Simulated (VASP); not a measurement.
# W (Im-3m) in VASP: a series of runs, part 2 of 2

VASP 6.6.1. Earlier steps stand in the parts before.

**3. Single point, PBEsol**

The input, INCAR:

```
  PREC = Accurate
  ENCUT = 500
  EDIFF = 1E-6
  ISMEAR = -1
  SIGMA = 0.15
  LREAL = False
  LASPH = True
  NELM = 120
  ALGO = Normal
  ISIF = 2
  LWAVE = False
  LCHARG = False
  GGA = PS
  NBANDS = 13
  GGA_COMPAT = False
```

The input, KPOINTS:

```
regular mesh
0
Gamma
  16 16 16
```

The input, POSCAR:

```
W
1.0
   -1.5770451397      1.5770451397      1.5770451397
    1.5770451397     -1.5770451397      1.5770451397
    1.5770451397      1.5770451397     -1.5770451397
W
1
Direct
    0.0000000000      0.0000000000      0.0000000000
```

Potentials or basis: VASP PAW PBE potentials, release 64 (W_sv).

Started as:

```
$ cat potpaw_PBE.64/W_sv/POTCAR > POTCAR
$ mpirun -np 1 vasp_std > vasp.out
```

OUTCAR:

```text
PREC = Accurate
   ENCUT = 500
   EDIFF = 1E-6
   ISMEAR = -1
   LREAL = False
   LASPH = True
   NELM = 120
   ISIF = 2
   GGA = PS

 ion  position               nearest neighbor table
   1  0.000  0.000  0.000-

  LATTYP: Found a body centered cubic cell.
 ALAT       =     3.1540902794

  Lattice vectors:

 A1 = (  -1.5770451397,   1.5770451397,   1.5770451397)
 A2 = (   1.5770451397,  -1.5770451397,   1.5770451397)
 A3 = (   1.5770451397,   1.5770451397,  -1.5770451397)

Analysis of symmetry for initial positions (statically):
=====================================================================
 Subroutine PRICEL returns:
 Original cell was already a primitive cell.

 Routine SETGRP: Setting up the symmetry group for a
 body centered cubic supercell.

 Subroutine GETGRP returns: Found 48 space group operations
 (whereof 48 operations were pure point group operations)
 out of a pool of 48 trial point group operations.

The static configuration has the point symmetry O_h .

Analysis of symmetry for dynamics (positions and initial velocities):
=====================================================================
 Subroutine PRICEL returns:
 Original cell was already a primitive cell.

 Routine SETGRP: Setting up the symmetry group for a
 body centered cubic supercell.

 Subroutine GETGRP returns: Found 48 space group operations
 (whereof 48 operations were pure point group operations)
 out of a pool of 48 trial point group operations.

The dynamic configuration has the point symmetry O_h .

 Subroutine INISYM returns: Found 48 space group operations
 (whereof 48 operations are pure point group operations),
 and found     1 'primitive' translations

----------------------------------------------------------------------------------------

[... 114 lines left out ...]
   LORBIT       =      0    0 simple, 1 ext, 2 COOP (PROOUT), +10 PAW based schemes
   GGA     = PS    functional components
   LHFCALC =     F    Hartree Fock is set to
   AEXX    =    0.0000 exact exchange contribution
   IVDW    =     0    specifies the selected vdW correction
   LEPSILON=     F    determine dielectric tensor
   LRPA    =     F    only Hartree local field effects (RPA)
 non-spin polarized calculation
  energy-cutoff  :      500.00
  volume of cell :       15.69
 maximum number of plane-waves:       420
   NGX =  9   NGY =  9   NGZ =  9

 number of electron      14.0000005 magnetization

 Free energy of the ion-electron system (eV)
  ---------------------------------------------------
  ext. energy  EPLUGINS =         0.00000000
  ---------------------------------------------------
  free energy    TOTEN  =       -13.82515635 eV

  energy without entropy =      -13.79249155  energy(sigma->0) =      -13.80882395

 E-fermi :  11.4078     XC(G=0): -13.8191

 val. band max:       11.3989814130   @ k =  -0.3125   0.3125   0.2500
 cond. band min:      11.4245207632   @ k =  -0.2500   0.3125   0.1250
 fundamental gap:      0.0255393503
 Fermi energy:        11.4077792764

 k-point     1 :       0.0000    0.0000    0.0000
  band No.  band energies     occupation
      1     -62.7041      2.00000
      2     -26.2467      2.00000
      3     -26.2467      2.00000
      4     -26.2467      2.00000
      5       1.7138      2.00000
      6      10.1740      1.99946
      7      10.1740      1.99946
      8      10.1740      1.99946
      9      13.6867      0.00000
     10      13.6867      0.00000
     11      25.9890      0.00000
     12      25.9890      0.00000
     13      25.9890      0.00000
[... 354 lines left out ...]
  band No.  band energies     occupation
      1     -62.5793      2.00000
      2     -27.3007      2.00000
      3     -26.6852      2.00000
      4     -26.3628      2.00000
      5       6.0273      2.00000
      6       8.2460      2.00000
      7       9.0862      2.00000
      8      12.9997      0.00005
      9      14.5629      0.00000
     10      16.8212      0.00000
     11      24.0102      0.00000
     12      26.8122      0.00000
     13      28.7223      0.00000

 [... further k-points ...]

------------------------ aborting loop because EDIFF is reached ----------------------------------------

  FORCE on cell =-STRESS in cart. coord.  units (eV):
  Direction    XX          YY          ZZ          XY          YZ          ZX
  --------------------------------------------------------------------------------------
  -------------------------------------------------------------------------------------
  Total        0.0581730      0.0581730      0.0581730      0.0000000     -0.0000000      0.0000000
  in kB        5.9407328      5.9407328      5.9407328      0.0000000     -0.0000000      0.0000000
  external PRESSURE =       5.9407328 kB  Pullay stress =       0.0000000 kB

 VOLUME and BASIS-vectors are now :
 -----------------------------------------------------------------------------
  energy-cutoff  :      500.00
  volume of cell :       15.69
      direct lattice vectors                 reciprocal lattice vectors
    -1.577045140  1.577045140  1.577045140     0.000000000  0.317048629  0.317048629
     1.577045140 -1.577045140  1.577045140     0.317048629  0.000000000  0.317048629
     1.577045140  1.577045140 -1.577045140     0.317048629  0.317048629  0.000000000

 POSITION                                       TOTAL-FORCE (eV/Angst)
 -----------------------------------------------------------------------------------
      0.00000      0.00000      0.00000        -0.000000      0.000000      0.000000
 -----------------------------------------------------------------------------------
    total drift:                                0.000000     -0.000000      0.000000

  FREE ENERGIE OF THE ION-ELECTRON SYSTEM (eV)
  ---------------------------------------------------
  free  energy   TOTEN  =       -13.8251563529 eV

  energy  without entropy=      -13.7924915466  energy(sigma->0) =      -13.80882395
```

OSZICAR:

```text
N       E                     dE             d eps       ncg     rms          rms(c)
DAV:   1     0.819377922523E+02    0.81938E+02   -0.72505E+03  3783   0.120E+03
DAV:   2    -0.129049044265E+02   -0.94843E+02   -0.91199E+02  4265   0.311E+02
DAV:   3    -0.145028808873E+02   -0.15980E+01   -0.15930E+01  4125   0.389E+01
DAV:   4    -0.145089766628E+02   -0.60958E-02   -0.60956E-02  4175   0.267E+00
DAV:   5    -0.145090251010E+02   -0.48438E-04   -0.48437E-04  4205   0.225E-01    0.221E+01
DAV:   6    -0.139720675502E+02    0.53696E+00   -0.43031E-01  3935   0.870E+00    0.884E+00
DAV:   7    -0.138303694117E+02    0.14170E+00   -0.21825E-01  4160   0.585E+00    0.590E-01
DAV:   8    -0.138252004055E+02    0.51690E-02   -0.46752E-03  3845   0.901E-01    0.661E-02
DAV:   9    -0.138251572487E+02    0.43157E-04   -0.80394E-05  4311   0.106E-01    0.435E-02
DAV:  10    -0.138251563529E+02    0.89579E-06   -0.97422E-06  4140   0.430E-02
   1 F= -.13825156E+02 E0= -.13808824E+02  d E =-.326648E-01
```

Wall time 13 s (1 thread of Intel Xeon 8481C, shared host); peak memory 0.14 GiB.

What came out:

| Item | Value |
| --- | --- |
| Free energy | -13.8252 eV |
| Pressure | 0.6 GPa |
| Band gap on the k mesh | zero (bands 7 and 8 overlap by 6.51 eV) |

Levels at points of the mesh, in eV from the Fermi level:
```csv
k point,band 5,band 6,band 7,band 8,band 9,band 10
"(0.00, 0.00, 0.00)",-9.69,-1.23,-1.23,-1.23,2.28,2.28
"(0.50, 0.00, 0.00)",-6.34,-3.61,0.75,2.18,3.17,6.28
"(0.50, 0.50, 0.50)",-5.92,-5.92,5.27,5.27,5.27,8.35
```

Caveat: the PAW data sets were made with another functional, which shifts forces and pressure a little; spin-orbit coupling is left out, which moves the levels of the heavy elements.

The gap in the log of VASP goes by the Fermi energy; the results here count the filled bands.